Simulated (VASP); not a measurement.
A run of VASP 6.6.1 is set up as follows.

Contents of INCAR:

```
SYSTEM = SiBi
ALGO = Normal ; EDIFF = 1E-6
ENCUT = 500 ; GGA = PE
GGA_COMPAT = .False. ; ISIF = 2
ISMEAR = 1 ; LASPH = .True.
LCHARG = .False. ; LREAL = .False.
LWAVE = .False. ; NBANDS = 48
NELM = 120 ; PREC = Accurate
SIGMA = 0.0771
```

The input KPOINTS:

```
k-points
0
Gamma
  6 6 6
  0 0 0
```

File POSCAR:

```
SiBi
1.0
    5.5211320000      0.0000000000      0.0000000000
    0.0000000000      5.5211320000      0.0000000000
    0.0000000000      0.0000000000      5.5211320000
Si Bi
4 4
Direct
    0.8400000000      0.8400000000      0.8400000000
    0.6600000000      0.1600000000      0.3400000000
    0.3400000000      0.6600000000      0.1600000000
    0.1600000000      0.3400000000      0.6600000000
    0.1400000000      0.1400000000      0.1400000000
    0.3600000000      0.8600000000      0.6400000000
    0.6400000000      0.3600000000      0.8600000000
    0.8600000000      0.6400000000      0.3600000000
```

Potentials or basis: VASP PAW PBE potentials, release 64 (Si, Bi_d).

Run with:

```bash
$ cat potpaw_PBE.64/Si/POTCAR potpaw_PBE.64/Bi_d/POTCAR > POTCAR
$ mpirun -np 1 vasp_std > vasp.out
```

(1) Estimate the pressure.

(2) Estimate the largest force.

(3) Predict the band gap on the k mesh.

Answers

(1) 14.2 GPa.

(2) 0.936 eV/Å.

(3) zero (bands 38 and 39 overlap by 2.42 eV).

Caveat: the cell stands under pressure; spin-orbit coupling is left out, which moves the levels of the heavy elements.

Timing: the PBE single point behind this (8 atoms in its input) needed 2 min (wall time) on one MPI rank of Intel Xeon 8481C. The host was shared with other jobs.
